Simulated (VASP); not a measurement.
A run of VASP 6.6.1 is set up as follows.

INCAR

```
PREC     = Accurate       # precision mode
ENCUT    = 600            # plane-wave cutoff, eV
EDIFF    = 1E-7           # SCF threshold, eV
ISMEAR   = 0              # smearing method
SIGMA    = 0.02           # smearing width, eV
LREAL    = F              # projectors in reciprocal space
LASPH    = T              # aspherical terms in the spheres
NELM     = 120            # most SCF steps
ALGO     = Normal         # electronic algorithm
ISIF     = 3              # what is computed and relaxed
LWAVE    = F              # write WAVECAR
LCHARG   = F              # write CHGCAR
GGA      = PE             # functional
IBRION   = 2              # ionic algorithm
NSW      = 100            # ionic steps
EDIFFG   = -0.01          # ionic threshold
GGA_COMPAT= F            
NELMIN   = 4
```

Contents of KPOINTS:

```
Automatic mesh
0
Gamma
  6 6 4
```

POSCAR

```
Be2CdTe3
1.0
    4.2043318473      0.0000000000      0.0000000000
   -2.1021659237      3.6410581857      0.0000000000
    0.0000000000      0.0000000000     10.5205112195
Be Cd Te
2 1 3
Direct
    0.6666666667      0.3333333333      0.6522202502
    0.3333333333      0.6666666667      0.3480389642
    0.0000000000      0.0000000000      0.0099555771
    0.6666666667      0.3333333333      0.8829575405
    0.0000000000      0.0000000000      0.2762970910
    0.3333333333      0.6666666667      0.5805305770
```

Potentials or basis: VASP PAW PBE potentials, release 64 (Be, Cd, Te).

Launch:

```sh
$ cat potpaw_PBE.64/Be/POTCAR potpaw_PBE.64/Cd/POTCAR potpaw_PBE.64/Te/POTCAR > POTCAR
$ mpirun -np 1 vasp_std > vasp.out
```

**Question.** Predict the relaxed cell.

**Answer.** a = 4.204 Å, b = 4.204 Å, c = 10.548 Å, α = 90.00°, β = 90.00°, γ = 120.00°.

**Question.** Predict the band gap on the k mesh.

**Answer.** 1.50 eV (least direct gap 1.54 eV).

Forces on the atoms (eV/Å):
```
Be   0.000  0.000  0.004
Be   0.000  0.000  0.006
Cd   0.000  0.000  0.000
Te   0.000  0.000 -0.009
Te   0.000  0.000 -0.002
Te   0.000  0.000  0.000
```

Caveat: spin-orbit coupling is left out, which moves the levels of the heavy elements. A k mesh can miss the band edges.

Timing: the PBE cell relaxation behind this (6 atoms in its input) took 10 min of wall time on one MPI rank of virtual AMD Turin. The host was shared with other jobs, which can slow a run.
